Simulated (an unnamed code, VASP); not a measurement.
**La in VASP and in the unnamed code**

Contents of INCAR:

```
SYSTEM = La
PREC = Accurate ; ENCUT = 600
EDIFF = 1E-6 ; ISMEAR = 0
SIGMA = 0.1 ; LREAL = .False.
LASPH = .True. ; NELM = 80
ALGO = Normal ; ISIF = 3
LWAVE = .False. ; LCHARG = .False.
GGA = PE ; IBRION = 2
NSW = 90 ; EDIFFG = -0.04
```

The input KPOINTS:

```
Automatic mesh
0
Gamma
  6 6 4
  0 0 0
```

File POSCAR:

```
La
1.0
    3.2937238900      0.0000000000      0.0000000000
    0.0000000000      3.5389917200      0.0000000000
    0.0000000000      0.0000000000      4.2073736300
La
2
Direct
    0.0000000000      0.0000000000      0.0302958800
    0.5000000000      0.5000000000      0.9697041200
```

Input for the unnamed code:

```yaml
crystal:
  lattice:
    - [3.29372389, 0.0, 0.0]
    - [0.0, 3.53899172, 0.0]
    - [0.0, 0.0, 4.20737363]
  atoms:
    - { symbol: La, position: [0.0, 0.0, 0.03029588] }
    - { symbol: La, position: [0.5, 0.5, 0.96970412] }
basis:
  ecutwfc: 420
kpoints:
  mp_grid: { grid: [6, 6, 4] }
hamiltonian:
  xc: pbe
scf:
  occupations: { method: gaussian, width: 0.1 }
  lower_state_search: "off"
output:
  forces: true
  stress: true
  eigenvalues: true
relax:
  adjacent_minimum: "off"
  f_tol: 0.04
  max_steps: 70
  cell: { stress_tol: 0.4 }
```

Alike in both runs: task relaxation of cell and atoms; functional PBE; k mesh 6 × 6 × 4; occupations gaussian, width 0.1 eV; no spin polarisation.

```csv
,VASP,unnamed code
version,VASP 6.6.1,unnamed code
potentials or method,"VASP PAW PBE potentials, release 64 (La), cutoff 600 eV","scalar-relativistic, plane waves, PAW"
valence electrons in the cell,22,22
```

```tsv
	VASP	unnamed code	unnamed code less VASP
gap on the k mesh at the Fermi level, each at its own relaxed structure (eV)	none	none	-
relaxed volume (Å³/atom)	37.22	36.69	-0.527
relaxed cell length with the largest relative difference (Å)	5.321	5.262	-0.0594
```

A gap of «none» marks a metal or a gap that the smearing closes.

The k mesh is coarse, so the values compare programs but aren't converged. Neither program's run includes spin-orbit coupling. Noted on VASP's run: the volume moved by over 15 %.

Run times:

|  | VASP | unnamed code |
| --- | --- | --- |
| wall time | not given | 47 s |
| run on | 1 core | 1 thread |
| processor | Intel Xeon 6975P-C (Granite Rapids) | Arm Neoverse V2 |
| launch command | `mpirun -np 1 vasp_std > vasp.out` | `dft run input.yaml --threads 1 --pin off --max-ram 2560MiB --backend cpu --events-out ev --progress --plain --runs-dir out` |

Each run was timed once on a shared host, so it is rough. The unnamed code's time covers its whole relaxation, of 17 steps. The unnamed code was a development build.
